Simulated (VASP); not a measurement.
# La (Im-3m) in VASP: further runs, part 2 of 2

VASP 6.6.1. Earlier steps stand in the parts before.

## (3) Single point, LDA (16.49 Å³/atom)

This run uses another cell than the first one, of 16.49 Å³/atom.

Input file INCAR:

```
SYSTEM = La
ALGO = Normal
EDIFF = 1E-6
ENCUT = 500
GGA_COMPAT = .FALSE.
ISIF = 2
ISMEAR = -1
LASPH = .TRUE.
LCHARG = .FALSE.
LMAXMIX = 6
LREAL = .FALSE.
LWAVE = .FALSE.
NBANDS = 12
NELM = 200
PREC = Accurate
SIGMA = 0.1
```

Input file KPOINTS:

```
k-points
0
G
  17 17 17
  0 0 0
```

Input file POSCAR:

```
La
1.0
   -1.6034713611      1.6034713611      1.6034713611
    1.6034713611     -1.6034713611      1.6034713611
    1.6034713611      1.6034713611     -1.6034713611
La
1
Direct
    0.0000000000      0.0000000000      0.0000000000
```

Potentials or basis: VASP PAW LDA potentials, release 64 (La).

Command:

```bash
$ cat potpaw_LDA.64/La/POTCAR > POTCAR
$ mpirun -np 1 vasp_std > vasp.out
```

Wall time 35 s (1 thread of Intel Xeon 8481C, shared host); peak memory 0.16 GiB.

The run converged. Its results:

```
Free energy            : -3.2466 eV
Pressure               : 92.2 GPa
Band gap on the k mesh : zero (an odd number of electrons rules out a gap without spin polarisation)
```

Levels at points of the mesh, in eV from the Fermi level:
```
           k point  band 4  band 5  band 6  band 7  band 8  band 9
(0.00, 0.00, 0.00)  -11.57    1.42    1.42    1.42    1.91    2.42
```

Caveat: the cell stands under pressure; spin-orbit coupling is left out, which moves the levels of the heavy elements.

## (4) Single point, LDA

This run uses another cell than the first one, of 33.18 Å³/atom.

Input file INCAR:

```
ALGO     = Normal         # electronic algorithm
EDIFF    = 1E-6           # SCF threshold, eV
ENCUT    = 500            # plane-wave cutoff, eV
GGA      = CA             # functional
GGA_COMPAT= False        
ISIF     = 2              # what is computed and relaxed
ISMEAR   = -1             # smearing method
LASPH    = True           # aspherical terms in the spheres
LCHARG   = True           # write CHGCAR
LELF     = True           # ELF
LMAXMIX  = 6              # l up to which the mixer works
LREAL    = False          # projectors in reciprocal space
LVHAR    = True         
LWAVE    = False          # write WAVECAR
NBANDS   = 12             # bands
NELM     = 200            # most SCF steps
PREC     = Accurate       # precision mode
SIGMA    = 0.1            # smearing width, eV
```

Input file KPOINTS:

```
k-points
0
Gamma
  17 17 17
```

Input file POSCAR:

```
La
1.0
   -2.0243040531      2.0243040531      2.0243040531
    2.0243040531     -2.0243040531      2.0243040531
    2.0243040531      2.0243040531     -2.0243040531
La
1
Direct
    0.0000000000      0.0000000000      0.0000000000
```

Potentials or basis: VASP PAW LDA potentials, release 64 (La).

Command:

```bash
$ cat potpaw_LDA.64/La/POTCAR > POTCAR
$ mpirun -np 1 vasp_std > vasp.out
```

OUTCAR:

```text
EDIFF = 1E-6
   ENCUT = 500
   GGA = CA
   ISIF = 2
   ISMEAR = -1
   LASPH = True
   LREAL = False
   NELM = 200
   PREC = Accurate

 ion  position               nearest neighbor table
   1  0.000  0.000  0.000-

  LATTYP: Found a body centered cubic cell.
 ALAT       =     4.0486081062

  Lattice vectors:

 A1 = (  -2.0243040531,   2.0243040531,   2.0243040531)
 A2 = (   2.0243040531,  -2.0243040531,   2.0243040531)
 A3 = (   2.0243040531,   2.0243040531,  -2.0243040531)

Analysis of symmetry for initial positions (statically):
=====================================================================
 Subroutine PRICEL returns:
 Original cell was already a primitive cell.

 Routine SETGRP: Setting up the symmetry group for a
 body centered cubic supercell.

 Subroutine GETGRP returns: Found 48 space group operations
 (whereof 48 operations were pure point group operations)
 out of a pool of 48 trial point group operations.

The static configuration has the point symmetry O_h .

Analysis of symmetry for dynamics (positions and initial velocities):
[... 166 lines left out ...]
      1     -23.8694      2.00000
      2      -6.5710      2.00000
      3      -6.5710      2.00000
      4      -6.5710      2.00000
      5       5.7020      2.00000
      6      10.2553      0.00000
      7      10.2553      0.00000
      8      10.2553      0.00000
      9      10.3468      0.00000
     10      10.3468      0.00000
     11      10.3468      0.00000
     12      11.1548      0.00000
[... 331 lines left out ...]
 k-point    24 :       0.1765    0.1765    0.0000
  band No.  band energies     occupation
      1     -23.6511      2.00000
      2      -7.8310      2.00000
      3      -6.9983      2.00000
      4      -6.7108      2.00000
      5       7.6886      1.99995
      6       8.8143      0.69790
      7       9.3048      0.00791
      8      10.2976      0.00000
      9      10.6918      0.00000
     10      10.7866      0.00000
     11      10.8654      0.00000
     12      11.1121      0.00000

 [... further k-points ...]

------------------------ aborting loop because EDIFF is reached ----------------------------------------

  FORCE on cell =-STRESS in cart. coord.  units (eV):
  Direction    XX          YY          ZZ          XY          YZ          ZX
  --------------------------------------------------------------------------------------
  -------------------------------------------------------------------------------------
  Total       -0.0169834     -0.0169834     -0.0169834      0.0000000     -0.0000000      0.0000000
  in kB       -0.8200634     -0.8200634     -0.8200634      0.0000000     -0.0000000      0.0000000
  external PRESSURE =      -0.8200634 kB  Pullay stress =       0.0000000 kB

 VOLUME and BASIS-vectors are now :
 -----------------------------------------------------------------------------
  energy-cutoff  :      500.00
  volume of cell :       33.18
      direct lattice vectors                 reciprocal lattice vectors
    -2.024304053  2.024304053  2.024304053     0.000000000  0.246998468  0.246998468
     2.024304053 -2.024304053  2.024304053     0.246998468  0.000000000  0.246998468
     2.024304053  2.024304053 -2.024304053     0.246998468  0.246998468  0.000000000

 POSITION                                       TOTAL-FORCE (eV/Angst)
 -----------------------------------------------------------------------------------
      0.00000      0.00000      0.00000        -0.000000      0.000000     -0.000000
 -----------------------------------------------------------------------------------
    total drift:                               -0.000000      0.000000     -0.000000

  FREE ENERGIE OF THE ION-ELECTRON SYSTEM (eV)
  ---------------------------------------------------
  free  energy   TOTEN  =        -5.4778392049 eV

  energy  without entropy=       -5.3960260412  energy(sigma->0) =       -5.43693262
```

OSZICAR:

```text
N       E                     dE             d eps       ncg     rms          rms(c)
DAV:   1     0.880808797364E+02    0.88081E+02   -0.37339E+03  4088   0.116E+03
DAV:   2     0.484110186202E+00   -0.87597E+02   -0.83462E+02  4872   0.180E+02
DAV:   3    -0.523618929433E+01   -0.57203E+01   -0.54460E+01  5628   0.731E+01
DAV:   4    -0.550489568560E+01   -0.26871E+00   -0.26421E+00  7204   0.111E+01
DAV:   5    -0.551601656718E+01   -0.11121E-01   -0.11039E-01  6664   0.215E+00    0.252E+00
DAV:   6    -0.549233196175E+01    0.23685E-01   -0.11024E-02  7660   0.723E-01    0.145E+00
DAV:   7    -0.547808754530E+01    0.14244E-01   -0.61984E-03  7144   0.460E-01    0.132E-01
DAV:   8    -0.547781707693E+01    0.27047E-03   -0.33158E-04  7032   0.129E-01    0.205E-02
DAV:   9    -0.547782853847E+01   -0.11462E-04   -0.20490E-05  7460   0.223E-02    0.173E-02
DAV:  10    -0.547783894893E+01   -0.10410E-04   -0.77762E-06  6848   0.216E-02    0.859E-03
DAV:  11    -0.547783920489E+01   -0.25596E-06   -0.77387E-07  6192   0.692E-03
   1 F= -.54778392E+01 E0= -.54369326E+01  d E =-.818132E-01
```

stdout:

```text
POSCAR found type information on POSCAR La
 POSCAR found :  1 types and       1 ions
 scaLAPACK will be used
 LDA part: xc-table for (Slater(with rela. corr.)+CA(PZ))
 , standard interpolation
 POSCAR, INCAR and KPOINTS ok, starting setup
 FFT: planning ... GRIDC
 FFT: planning ... GRID_SOFT
 FFT: planning ... GRID
 WAVECAR not read
 entering main loop
```

Wall time 58 s (1 thread of Intel Xeon 8481C, shared host); peak memory 0.21 GiB.

Results:

```
Free energy            : -5.4778 eV
Pressure               : -0.1 GPa
Band gap on the k mesh : zero (an odd number of electrons rules out a gap without spin polarisation)
```

Caveat: spin-orbit coupling is left out, which moves the levels of the heavy elements.

## (5) Summary

```tsv
task	cell	gap on the mesh (eV)	pressure (GPa)
relaxation of cell and atoms	relaxed from a = 3.479 Å, angles 109.5°, 1 atom	none	0.0
single point	a = 2.777 Å, angles 109.5°, 1 atom	none	92.2
single point	a = 3.506 Å, angles 109.5°, 1 atom	none	-0.1
```

Alike in all rows: level LDA; potentials or basis VASP PAW LDA potentials, release 64 (La); no spin polarisation; k mesh 17 × 17 × 17; cutoff (eV) 500; smearing fermi-dirac 0.1 eV.

Caveats: spin-orbit coupling is left out, which moves the levels of the heavy elements; the cell stands under pressure (at least some runs).

Total energies depend on the potentials used, so only differences within one code and one set of settings carry meaning.
